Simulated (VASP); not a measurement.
Au, 1 atom in the cell. It takes space group Pm-3m (No. 221, cubic). Conventional cell: a = 2.615 Å, b = 2.615 Å, c = 2.615 Å, α = 90.00°, β = 90.00°, γ = 90.00°. Within 3.4 Å of Au (site symmetry m-3m) lie 6 Au at 2.61 Å. This isn't the form of Au at room conditions, which is fcc.

* Program: VASP 6.6.1
* Task: relaxation of cell and atoms
* Functional: LDA
* Potentials or basis: VASP PAW LDA potentials, release 64 (Au)
* Cutoff: 500 eV
* k mesh: 14 × 14 × 14
* Occupations: fermi-dirac, width 0.05 eV
* Spin: no spin polarisation
* Dipole correction: no
* Further INCAR settings: ALGO = Normal; EDIFF = 1e-07; IBRION = 2; EDIFFG = -0.005; NSW = 60; ISIF = 3

Potentials or basis: VASP PAW LDA potentials, release 64 (Au).

Run with:

```bash
$ cat potpaw_LDA.64/Au/POTCAR > POTCAR
$ mpirun -np 1 vasp_std > vasp.out
```

Hardware: 1 thread of Intel(R) Xeon(R) Platinum 8259CL CPU @ 2.50GHz (Skylake/Cascade Lake), on a shared host.

How long does it take, and how much memory?

Wall time 67 s on 1 thread of Intel(R) Xeon(R) Platinum 8259CL CPU @ 2.50GHz (Skylake/Cascade Lake), with other jobs on the host, peak memory 0.14 GiB. Counts: scf iterations 86, k points 120, ion steps 17.
